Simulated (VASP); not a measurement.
# Si in VASP: a series of runs

Si is run at these levels: PBE; tasks: single point.

Everything below comes from runs of VASP 6.6.1. Logs are shortened: lines on timing, memory, paths and dates and some standing lists are left out, and cuts for length are marked.

**1. The cell of the first run**

Symmetry: I-42m, No. 121, tetragonal system. Conventional cell: a = 6.691 Å, b = 6.691 Å, c = 3.861 Å, α = 90.00°, β = 90.00°, γ = 90.00°. Si (site symmetry m) has 4 Si at 2.36 to 2.39 Å within 3.1 Å.

**2. Single point, PBE (atoms displaced along a vibrational mode)**

INCAR reads:

```
PREC = Accurate
ENCUT = 520
EDIFF = 1E-6
ISMEAR = 0
SIGMA = 0.05
LREAL = F
LASPH = T
NELM = 100
ALGO = Normal
ISIF = 2
LWAVE = F
LCHARG = F
GGA = PE
NBANDS = 16
```

KPOINTS reads:

```
regular mesh
0
Gamma
  10 10 10
```

POSCAR reads:

```
Si
1.0
   -3.3455832176      3.3455832176      1.9304179803
    3.3455832176     -3.3455832176      1.9304179803
    3.3455832176      3.3455832176     -1.9304179803
Si
4
Direct
    0.1725496441      0.1725496441      0.3572210152
    0.8153286288      0.8153286288      0.6427789848
    0.1846713712      0.8274503559      0.0000000000
    0.8274503559      0.1846713712      0.0000000000
```

Potentials or basis: VASP PAW PBE potentials, release 64 (Si).

Started as:

```console
cat potpaw_PBE.64/Si/POTCAR > POTCAR
mpirun -np 1 vasp_std > vasp.out
```

OUTCAR:

```text
PREC = Accurate
   ENCUT = 520
   EDIFF = 1E-6
   ISMEAR = 0
   LREAL = F
   LASPH = T
   NELM = 100
   ISIF = 2
   GGA = PE

 ion  position               nearest neighbor table
   1  0.173  0.173  0.357-   2 2.36   2 2.36   3 2.39   4 2.39
   2  0.815  0.815  0.643-   1 2.36   1 2.36   4 2.39   3 2.39
   3  0.185  0.827  0.000-   4 2.36   4 2.36   1 2.39   2 2.39
   4  0.827  0.185  0.000-   3 2.36   3 2.36   1 2.39   2 2.39

  LATTYP: Found a body centered tetragonal cell.
 ALAT       =     6.6911664352
 C/A-ratio  =     0.5770049210

  Lattice vectors:

 A1 = (  -3.3455832176,   3.3455832176,   1.9304179803)
 A2 = (   3.3455832176,  -3.3455832176,   1.9304179803)
 A3 = (   3.3455832176,   3.3455832176,  -1.9304179803)

Analysis of symmetry for initial positions (statically):
=====================================================================
 Subroutine PRICEL returns:
 Original cell was already a primitive cell.

 Routine SETGRP: Setting up the symmetry group for a
 body centered tetragonal supercell.

 Subroutine GETGRP returns: Found  8 space group operations
 (whereof  8 operations were pure point group operations)
 out of a pool of 16 trial point group operations.

The static configuration has the point symmetry D_2d.

Analysis of symmetry for dynamics (positions and initial velocities):
=====================================================================
 Subroutine PRICEL returns:
 Original cell was already a primitive cell.

 Routine SETGRP: Setting up the symmetry group for a
 body centered tetragonal supercell.

 Subroutine GETGRP returns: Found  8 space group operations
 (whereof  8 operations were pure point group operations)
 out of a pool of 16 trial point group operations.

The dynamic configuration has the point symmetry D_2d.

 Subroutine INISYM returns: Found  8 space group operations
 (whereof  8 operations are pure point group operations),
 and found     1 'primitive' translations

----------------------------------------------------------------------------------------

                                     Primitive cell

  volume of cell :      86.4281

  direct lattice vectors                    reciprocal lattice vectors
    -3.345583218  3.345583218  1.930417980     0.000000000  0.149450774  0.259011263
     3.345583218 -3.345583218  1.930417980     0.149450774  0.000000000  0.259011263
     3.345583218  3.345583218 -1.930417980     0.149450774  0.149450774  0.000000000

  length of vectors
     5.110026195  5.110026195  5.110026195     0.299035731  0.299035731  0.211355311

  position of ions in fractional coordinates (direct lattice)
     0.172549644  0.172549644  0.357221015
     0.815328629  0.815328629  0.642778985
     0.184671371  0.827450356  0.000000000
     0.827450356  0.184671371  0.000000000

  ion indices of the primitive-cell ions
   primitive index   ion index
                 1           1
                 2           2
                 3           3
                 4           4

----------------------------------------------------------------------------------------

 KPOINTS: regular mesh

Automatic generation of k-mesh.
 Grid dimensions read from file:
 generate k-points for:   10   10   10

 Generating k-lattice:

  Cartesian coordinates                     Fractional coordinates (reciprocal lattice)
     0.000000000  0.014945077  0.025901126     0.100000000  0.000000000  0.000000000
     0.014945077  0.000000000  0.025901126     0.000000000  0.100000000  0.000000000
     0.014945077  0.014945077  0.000000000     0.000000000  0.000000000  0.100000000

  Length of vectors
     0.029903573  0.029903573  0.021135531

  Shift w.r.t. Gamma in fractional coordinates (k-lattice)
     0.000000000  0.000000000  0.000000000

 Subroutine IBZKPT returns following result:
 ===========================================

 Found    102 irreducible k-points:

 Following reciprocal coordinates:
            Coordinates               Weight
  0.000000  0.000000  0.000000      1.000000
  0.100000 -0.000000  0.000000      8.000000
  0.200000 -0.000000  0.000000      8.000000
  0.300000 -0.000000  0.000000      8.000000
  0.400000 -0.000000  0.000000      8.000000
  0.500000 -0.000000  0.000000      4.000000
[... 16 lines left out ...]
  0.300000  0.300000  0.000000      8.000000
  0.400000  0.300000  0.000000     16.000000
 [... further k-points ...]
   k-points           NKPTS =    102   k-points in BZ     NKDIM =    102   number of bands    NBANDS=     16
   number of dos      NEDOS =    301   number of ions     NIONS =      4
   total plane-waves  NPLWV =  64000
   dimension x,y,z NGX =    40 NGY =   40 NGZ =   40
   dimension x,y,z NGXF=    80 NGYF=   80 NGZF=   80
   ions per type =               4
   NGX,Y,Z   is equivalent  to a cutoff of  13.01, 13.01, 13.01 a.u.
   NGXF,Y,Z  is equivalent  to a cutoff of  26.03, 26.03, 26.03 a.u.
 SYSTEM =  unknown system
   PREC   = accura    normal or accurate (medium, high low for compatibility)
   ISTART =      0    job   : 0-new  1-cont  2-samecut
   ICHARG =      2    charge: 1-file 2-atom 10-const
   ISPIN  =      1    spin polarized calculation?
   LNONCOLLINEAR =      F non collinear calculations
   LSORBIT =      F    spin-orbit coupling
   LASPH  =      T    aspherical Exc in radial PAW
   ENCUT  =  520.0 eV  38.22 Ry    6.18 a.u.   9.50  9.50  9.50*2*pi/ulx,y,z
   NELM   =    100;   NELMIN=  2; NELMDL= -5     # of ELM steps
   EDIFF  = 0.1E-05   stopping-criterion for ELM
   LREAL  =      F    real-space projection
   EDIFFG = 0.1E-04   stopping-criterion for IOM
   NSW    =      0    number of steps for IOM
   IBRION =     -1    ionic relax: 0-MD 1-quasi-New 2-CG
   NFREE  =      0    steps in history (QN), initial steepest desc. (CG)
   ISIF   =      2    stress and relaxation
   ISYM   =      2    0-nonsym 1-usesym 2-fastsym
   POTIM  = 0.5000    time-step for ionic-motion
   TEBEG  =    0.0;   TEEND  =   0.0 temperature during run
   PSTRESS=    0.0 pullay stress
   NELECT =      16.0000    total number of electrons
   NUPDOWN=      -1.0000    fix difference up-down
   EMIN   =  10.00;   EMAX   =-10.00  energy-range for DOS
   EFERMI =   0.00;   METHOD = LEGACY
   ISMEAR =     0;   SIGMA  =   0.05  broadening in eV -4-tet -1-fermi 0-gaus
   EFERMI_NEDOS =   21; number of points for ismear=-14 and -15
   IALGO  =     38    algorithm
   IMIX   =      4    mixing-type and parameters
     AMIX     =   0.40;   BMIX     =  1.00
     AMIX_MAG =   1.60;   BMIX_MAG =  1.00
  volume/ion in A,a.u.               =      21.61       145.81
  Fermi-wavevector in a.u.,A,eV,Ry     =   0.933032  1.763175 11.844531  0.870548
  Thomas-Fermi vector in A             =   2.059691
   LORBIT       =      0    0 simple, 1 ext, 2 COOP (PROOUT), +10 PAW based schemes
   GGA     = PE    functional components
   LHFCALC =     F    Hartree Fock is set to
   AEXX    =    0.0000 exact exchange contribution
   IVDW    =     0    specifies the selected vdW correction
   LEPSILON=     F    determine dielectric tensor
   LRPA    =     F    only Hartree local field effects (RPA)
 non-spin polarized calculation
 Gauss-broadening in eV      SIGMA  =   0.05
  energy-cutoff  :      520.00
  volume of cell :       86.43
 maximum number of plane-waves:      2361
 NGX is ok and might be reduce to    40

 number of electron      16.0000000 magnetization

 Free energy of the ion-electron system (eV)
  ---------------------------------------------------
  ext. energy  EPLUGINS =         0.00000000
  ---------------------------------------------------
  free energy    TOTEN  =       -21.29302306 eV

  energy without entropy =      -21.29302306  energy(sigma->0) =      -21.29302306

 E-fermi :   5.4737     XC(G=0):  -9.0199

 val. band max:        5.2791470716   @ k =   0.5000   0.5000   0.5000
 cond. band min:       5.6832425760   @ k =  -0.1000  -0.2000   0.1000
 fundamental gap:      0.4040955044
 Fermi energy:         5.4736650606

 k-point     1 :       0.0000    0.0000    0.0000
  band No.  band energies     occupation
      1      -6.6444      2.00000
      2      -2.4972      2.00000
      3      -0.2427      2.00000
      4      -0.2427      2.00000
      5       1.5901      2.00000
      6       3.8352      2.00000
[... 8 lines left out ...]
     15      10.8031      0.00000
     16      12.1982      0.00000

 k-point     2 :       0.1000   -0.0000    0.0000
  band No.  band energies     occupation
      1      -6.5353      2.00000
      2      -2.5192      2.00000
      3      -0.3846      2.00000
      4      -0.0895      2.00000
      5       1.6804      2.00000
      6       3.2286      2.00000
[... 8 lines left out ...]
     15      10.3409      0.00000
     16      12.7491      0.00000

 k-point     3 :       0.2000   -0.0000    0.0000
  band No.  band energies     occupation
      1      -6.2136      2.00000
      2      -2.5289      2.00000
      3      -0.7972      2.00000
      4       0.1589      2.00000
      5       1.8135      2.00000
      6       2.2069      2.00000
[... 8 lines left out ...]
     15      10.5796      0.00000
     16      12.0546      0.00000

 k-point     4 :       0.3000   -0.0000    0.0000
  band No.  band energies     occupation
      1      -5.7026      2.00000
      2      -2.4480      2.00000
      3      -1.5033      2.00000
      4      -0.0247      2.00000
      5       1.4113      2.00000
      6       1.9209      2.00000
[... 8 lines left out ...]
     15      11.6132      0.00000
     16      11.8652      0.00000
[... 324 lines left out ...]
 k-point    22 :      -0.2000    0.2000    0.0000
  band No.  band energies     occupation
      1      -6.4299      2.00000
      2      -3.2571      2.00000
      3      -0.1749      2.00000
      4      -0.0802      2.00000
      5       2.4992      2.00000
      6       3.6278      2.00000
[... 8 lines left out ...]
     15      11.2395      0.00000
     16      12.9431      0.00000

 k-point    23 :       0.3000    0.3000    0.0000
  band No.  band energies     occupation
      1      -4.6150      2.00000
      2      -3.2497      2.00000
      3      -2.4308      2.00000
      4      -0.3468      2.00000
      5       0.9102      2.00000
      6       2.5197      2.00000
[... 8 lines left out ...]
     15      11.6579      0.00000
     16      13.1210      0.00000

 k-point    24 :       0.4000    0.3000    0.0000
  band No.  band energies     occupation
      1      -4.9942      2.00000
      2      -3.8216      2.00000
      3      -1.7698      2.00000
      4       0.2759      2.00000
      5       1.1651      2.00000
      6       2.3788      2.00000
[... 8 lines left out ...]
     15      11.3858      0.00000
     16      12.0533      0.00000

 [... further k-points ...]
[... 5 lines left out ...]
  --------------------------------------------------------------------------------------
  -------------------------------------------------------------------------------------
  Total       -0.0429410     -0.0429410     -0.0389113      0.0000000      0.0000000      0.0000000
  in kB       -0.7960272     -0.7960272     -0.7213250      0.0000000      0.0000000      0.0000000
  external PRESSURE =      -0.7711265 kB  Pullay stress =       0.0000000 kB

 VOLUME and BASIS-vectors are now :
 -----------------------------------------------------------------------------
  energy-cutoff  :      520.00
  volume of cell :       86.43
      direct lattice vectors                 reciprocal lattice vectors
    -3.345583218  3.345583218  1.930417980     0.000000000  0.149450774  0.259011263
     3.345583218 -3.345583218  1.930417980     0.149450774  0.000000000  0.259011263
     3.345583218  3.345583218 -1.930417980     0.149450774  0.149450774  0.000000000

 POSITION                                       TOTAL-FORCE (eV/Angst)
 -----------------------------------------------------------------------------------
      1.19511      1.19511     -0.02340        -0.003028     -0.003028      0.052276
      2.15047      2.15047      1.90702         0.003028      0.003028      0.052276
      2.15047     -2.15047      1.95382         0.003028     -0.003028     -0.052276
     -2.15047      2.15047      1.95382        -0.003028      0.003028     -0.052276
 -----------------------------------------------------------------------------------
    total drift:                                0.000000      0.000000      0.000000

  FREE ENERGIE OF THE ION-ELECTRON SYSTEM (eV)
  ---------------------------------------------------
  free  energy   TOTEN  =       -21.2930230635 eV

  energy  without entropy=      -21.2930230635  energy(sigma->0) =      -21.29302306
```

Run time: 2.3 min. Hardware: 1 thread of Intel Xeon 6975P-C, shared host; peak memory 0.28 GiB.

What came out:

```yaml
Free_energy: -21.2930 eV
Pressure: -0.1 GPa
Largest_force: 0.052 eV/Å
Band_gap_on_the_k_mesh: 0.40 eV (least direct gap 0.45 eV)
```

Forces on the atoms (eV/Å):
```
Si  -0.003 -0.003  0.052
Si   0.003  0.003  0.052
Si   0.003 -0.003 -0.052
Si  -0.003  0.003 -0.052
```

Caveat: the cell differs from its parent crystal (atoms displaced along a vibrational mode). A k mesh can miss the band edges.

(Part 1 of 2 ends here.)
